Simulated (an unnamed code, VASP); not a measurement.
## GaN in VASP and in the unnamed code

```
Ga N
1.0
     3.15418    0.00000    0.00000
    -1.57709    2.73160    0.00000
     0.00000    0.00000   21.34000
Ga N
1 1
Direct
  0.33333 0.66667 0.65469
  0.66667 0.33333 0.65563
```

Alike in both runs: task single point; functional PBEsol; dispersion D4; k mesh 12 × 12 × 1; occupations gaussian, width 0.04 eV; no spin polarisation.

```csv
,VASP,unnamed code
version,VASP 6.6.1,unnamed code
potentials or method,"VASP PAW PBE potentials, release 64 (Ga_d, N), cutoff 520 eV","scalar-relativistic, plane waves, PAW"
valence electrons in the cell,18,18
```

```tsv
	VASP	unnamed code	unnamed code less VASP
gap on the k mesh at the Fermi level (eV)	2.48	2.48	+0.007
least direct gap on the mesh (eV)	2.68	2.66	-0.021
rms of the force components (eV/Å)	0.042	0.041	-0.0015
```

VASP's potentials were made for PBE, not for PBEsol, and the unnamed code warns of the same on its side. Atom by atom the forces differ by 0.001 eV/Å (rms over components). The unnamed code's warnings: xc potential rough in thin density.

Cost of the runs:

|  | VASP | unnamed code |
| --- | --- | --- |
| wall time | not given | 1.2 s |
| run on | 1 core | 2 threads |
| processor | Intel Xeon 6975P-C (Granite Rapids) | AMD EPYC 9R45 (Zen 5) |
| launch command | `mpirun -np 1 vasp_std > vasp.out` | `dft run input.yaml --threads 2 --pin off --max-ram 5120MiB --backend cpu --events-out ev --progress --plain --runs-dir out` |

Each run was timed once on a shared host, so it is rough. A run may also have computed things that aren't shown. The unnamed code was a development build.
